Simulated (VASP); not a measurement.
# SnSe2 in VASP: single point with PBEsol

Aim: the single point of SnSe2 with PBEsol.

All numbers are computed with VASP 6.6.1; they aren't measurements. Logs are shortened: lines on timing, memory, paths and dates and some standing lists are left out, and cuts for length are marked.

## (1) The cell of the first run

The cell holds a sheet with vacuum, 3 atoms: a = 3.802 Å, b = 3.802 Å, c = 30.160 Å, α = 90.00°, β = 90.00°, γ = 120.00°.

## (2) Single point, PBEsol

File INCAR:

```
SYSTEM = SnSe2
  PREC = Accurate
  ENCUT = 400
  EDIFF = 1E-6
  ISMEAR = 0
  SIGMA = 0.03
  LREAL = .FALSE.
  LASPH = .TRUE.
  NELM = 120
  ALGO = Normal
  ISIF = 2
  LWAVE = .FALSE.
  LCHARG = .FALSE.
  LDIPOL = .TRUE.
  IDIPOL = 3
  DIPOL = 0.5 0.5 0.285
  GGA = PS
  NBANDS = 20
  GGA_COMPAT = .FALSE.
  NELMDL = -8
```

File KPOINTS:

```
Automatic mesh
0
G
  12 12 1
  0 0 0
```

File POSCAR:

```
SnSe2
1.0
    3.8018540683      0.0000000000      0.0000000000
   -1.9009270342      3.2925022046      0.0000000000
    0.0000000000      0.0000000000     30.1599999976
Se Sn
2 1
Direct
    0.3333333333      0.6666666667      0.2322026945
    0.6666666667      0.3333333333      0.3374259528
    0.0000000000      0.0000000000      0.2848143236
```

Potentials or basis: VASP PAW PBE potentials, release 64 (Se, Sn_d).

The run is started by

```bash
$ cat potpaw_PBE.64/Se/POTCAR potpaw_PBE.64/Sn_d/POTCAR > POTCAR
$ mpirun -np 1 vasp_std > vasp.out
```

OUTCAR:

```text
SYSTEM = SnSe2
   PREC = Accurate
   ENCUT = 400
   EDIFF = 1E-6
   ISMEAR = 0
   LREAL = .FALSE.
   LASPH = .TRUE.
   NELM = 120
   ISIF = 2
   GGA = PS
   NELMDL = -8

 ion  position               nearest neighbor table
   1  0.333  0.667  0.232-   3 2.71   3 2.71   3 2.71
   2  0.667  0.333  0.337-   3 2.71   3 2.71   3 2.71
   3  0.000  0.000  0.285-   1 2.71   1 2.71   1 2.71   2 2.71   2 2.71   2 2.71

  LATTYP: Found a hexagonal cell.
 ALAT       =     3.8018540683
 C/A-ratio  =     7.9329715070

  Lattice vectors:

 A1 = (   3.8018540683,   0.0000000000,   0.0000000000)
 A2 = (  -1.9009270342,   3.2925022046,   0.0000000000)
 A3 = (   0.0000000000,   0.0000000000,  30.1599999976)

Analysis of symmetry for initial positions (statically):
=====================================================================
 Subroutine PRICEL returns:
 Original cell was already a primitive cell.

 Routine SETGRP: Setting up the symmetry group for a
 hexagonal supercell.

 Subroutine GETGRP returns: Found 12 space group operations
 (whereof  6 operations were pure point group operations)
 out of a pool of 24 trial point group operations.

The static configuration has the point symmetry C_3v.
 The point group associated with its full space group is D_3d.

Analysis of symmetry for dynamics (positions and initial velocities):
=====================================================================
 Subroutine PRICEL returns:
 Original cell was already a primitive cell.

 Routine SETGRP: Setting up the symmetry group for a
 hexagonal supercell.

 Subroutine GETGRP returns: Found 12 space group operations
 (whereof  6 operations were pure point group operations)
 out of a pool of 24 trial point group operations.

The dynamic configuration has the point symmetry C_3v.
 The point group associated with its full space group is D_3d.

 Subroutine INISYM returns: Found 12 space group operations
 (whereof  6 operations are pure point group operations),
 and found     1 'primitive' translations

----------------------------------------------------------------------------------------

                                     Primitive cell

  volume of cell :     377.5312

  direct lattice vectors                    reciprocal lattice vectors
     3.801854068  0.000000000  0.000000000     0.263029559  0.151860187  0.000000000
    -1.900927034  3.292502205  0.000000000     0.000000000  0.303720374  0.000000000
[... 87 lines left out ...]
   ISIF   =      2    stress and relaxation
   ISYM   =      2    0-nonsym 1-usesym 2-fastsym
   POTIM  = 0.5000    time-step for ionic-motion
   TEBEG  =    0.0;   TEEND  =   0.0 temperature during run
   PSTRESS=    0.0 pullay stress
   NELECT =      26.0000    total number of electrons
   NUPDOWN=      -1.0000    fix difference up-down
   EMIN   =  10.00;   EMAX   =-10.00  energy-range for DOS
   EFERMI =   0.00;   METHOD = LEGACY
   ISMEAR =     0;   SIGMA  =   0.03  broadening in eV -4-tet -1-fermi 0-gaus
   EFERMI_NEDOS =   21; number of points for ismear=-14 and -15
   IALGO  =     38    algorithm
   IMIX   =      4    mixing-type and parameters
     AMIX     =   0.40;   BMIX     =  1.00
     AMIX_MAG =   1.60;   BMIX_MAG =  1.00
  volume/ion in A,a.u.               =     125.84       849.24
  Fermi-wavevector in a.u.,A,eV,Ry     =   0.671040  1.268081  6.126629  0.450295
  Thomas-Fermi vector in A             =   1.746739
   LORBIT       =      0    0 simple, 1 ext, 2 COOP (PROOUT), +10 PAW based schemes
   GGA     = PS    functional components
   LHFCALC =     F    Hartree Fock is set to
   AEXX    =    0.0000 exact exchange contribution
   IVDW    =     0    specifies the selected vdW correction
   LEPSILON=     F    determine dielectric tensor
   LRPA    =     F    only Hartree local field effects (RPA)
 non-spin polarized calculation
 Gauss-broadening in eV      SIGMA  =   0.03
  energy-cutoff  :      400.00
  volume of cell :      377.53
 maximum number of plane-waves:      6894
 NGX is ok and might be reduce to    28

 dipolmoment           0.000000      0.000000     -0.000010 electrons x Angstroem

 number of electron      26.0000002 magnetization

 dipolmoment           0.000000      0.000000      0.000006 electrons x Angstroem

 Free energy of the ion-electron system (eV)
  ---------------------------------------------------
  ext. energy  EPLUGINS =         0.00000000
  ---------------------------------------------------
  free energy    TOTEN  =       -12.92527390 eV

  energy without entropy =      -12.92527390  energy(sigma->0) =      -12.92527390

 E-fermi :  -3.7940     XC(G=0):  -2.3093

 val. band max:       -3.9514134239   @ k =   0.0833  -0.0000   0.0000
 cond. band min:      -3.2006671218   @ k =   0.5000  -0.0000   0.0000
 fundamental gap:      0.7507463022
 Fermi energy:        -3.7940198529

 k-point     1 :       0.0000    0.0000    0.0000
  band No.  band energies     occupation
      1     -25.0182      2.00000
      2     -25.0182      2.00000
      3     -24.9768      2.00000
      4     -24.9651      2.00000
      5     -24.9651      2.00000
      6     -17.6138      2.00000
[... 426 lines left out ...]
     19       4.7578      0.00000
     20       4.7578      0.00000

------------------------ aborting loop because EDIFF is reached ----------------------------------------

 vacuum level on the upper side and lower side of the slab       (xc-potential included)        -0.004        -0.004

  FORCE on cell =-STRESS in cart. coord.  units (eV):
  Direction    XX          YY          ZZ          XY          YZ          ZX
  --------------------------------------------------------------------------------------
  -------------------------------------------------------------------------------------
  Total        0.0344254      0.0344254      0.0427769     -0.0000000      0.0000000      0.0000000
  in kB        0.1460955      0.1460955      0.1815379     -0.0000000      0.0000000      0.0000000
  external PRESSURE =       0.1579096 kB  Pullay stress =       0.0000000 kB

 VOLUME and BASIS-vectors are now :
 -----------------------------------------------------------------------------
  energy-cutoff  :      400.00
  volume of cell :      377.53
      direct lattice vectors                 reciprocal lattice vectors
     3.801854068  0.000000000  0.000000000     0.263029559  0.151860187  0.000000000
    -1.900927034  3.292502205  0.000000000     0.000000000  0.303720374  0.000000000
     0.000000000  0.000000000 30.159999998     0.000000000  0.000000000  0.033156499

 POSITION                                       TOTAL-FORCE (eV/Angst)
 -----------------------------------------------------------------------------------
     -0.00000      2.19500      7.00323         0.000000     -0.000000     -0.022744
      1.90093      1.09750     10.17677        -0.000000     -0.000000      0.022744
      0.00000      0.00000      8.59000         0.000000      0.000000     -0.000000
 -----------------------------------------------------------------------------------
    total drift:                                0.000000      0.000000      0.000190

  FREE ENERGIE OF THE ION-ELECTRON SYSTEM (eV)
  ---------------------------------------------------
  free  energy   TOTEN  =       -12.9252738976 eV

  energy  without entropy=      -12.9252738976  energy(sigma->0) =      -12.92527390

 vacuum level on the upper side and lower side of the slab         2.035         2.035
```

OSZICAR:

```text
N       E                     dE             d eps       ncg     rms          rms(c)
DAV:   1     0.164792735385E+03    0.16479E+03   -0.94321E+03   912   0.801E+02
DAV:   2     0.633380024814E+01   -0.15846E+03   -0.15396E+03   996   0.201E+02
DAV:   3    -0.126628624134E+02   -0.18997E+02   -0.18919E+02   956   0.810E+01
[... 16 lines left out ...]
DAV:  20    -0.129252647109E+02   -0.69163E-05   -0.29050E-07   816   0.206E-03    0.131E-03
DAV:  21    -0.129252701141E+02   -0.54031E-05   -0.11815E-07   824   0.172E-03    0.409E-04
DAV:  22    -0.129252714789E+02   -0.13649E-05   -0.14054E-08   820   0.474E-04    0.413E-04
DAV:  23    -0.129252733901E+02   -0.19112E-05   -0.35019E-08   728   0.535E-04    0.106E-04
DAV:  24    -0.129252738976E+02   -0.50752E-06   -0.40987E-09   772   0.229E-04
   1 F= -.12925274E+02 E0= -.12925274E+02  d E =-.106854E-14
```

stdout:

```text
POSCAR found type information on POSCAR SeSn
 POSCAR found :  2 types and       3 ions
 scaLAPACK will be used
 -----------------------------------------------------------------------------
|                                                                             |
|                                                                             |
|     You enforced a specific xc type in the INCAR file but a different       |
|     I HOPE YOU KNOW WHAT YOU ARE DOING!                                     |
|                                                                             |
 -----------------------------------------------------------------------------

 LDA part: xc-table for (Slater+PW92), standard interpolation
 POSCAR, INCAR and KPOINTS ok, starting setup
 FFT: planning ... GRIDC
 FFT: planning ... GRID_SOFT
 FFT: planning ... GRID
 WAVECAR not read
 entering main loop
```

Run time: 3.3 min. Hardware: 1 thread of Intel Xeon 8481C, shared host; peak memory 0.42 GiB.

Results:

* Free energy: -12.9253 eV
* Largest force: 0.023 eV/Å
* Band gap on the k mesh: 0.75 eV (least direct gap 1.10 eV)

Forces on the atoms (eV/Å):
```
Se   0.000  0.000 -0.023
Se   0.000  0.000  0.023
Sn   0.000  0.000  0.000
```

Levels at points of the mesh, in eV from the valence-band top:
| k point | band 9 | band 10 | band 11 | band 12 | band 13 | band 14 | band 15 | band 16 | band 17 | band 18 |
| --- | --- | --- | --- | --- | --- | --- | --- | --- | --- | --- |
| (0.00, 0.00, 0.00) | -1.20 | -0.47 | -0.47 | -0.07 | -0.07 | 1.64 | 3.04 | 4.61 | 4.61 | 5.66 |
| (0.50, 0.00, 0.00) | -4.54 | -2.40 | -2.28 | -0.77 | -0.35 | 0.75 | 4.03 | 5.35 | 5.51 | 5.79 |

Caveat: semilocal functionals underestimate gaps, and a narrow one can read as zero; the PAW data sets were made with another functional, which shifts forces and pressure a little; spin-orbit coupling is left out, which moves the levels of the heavy elements.
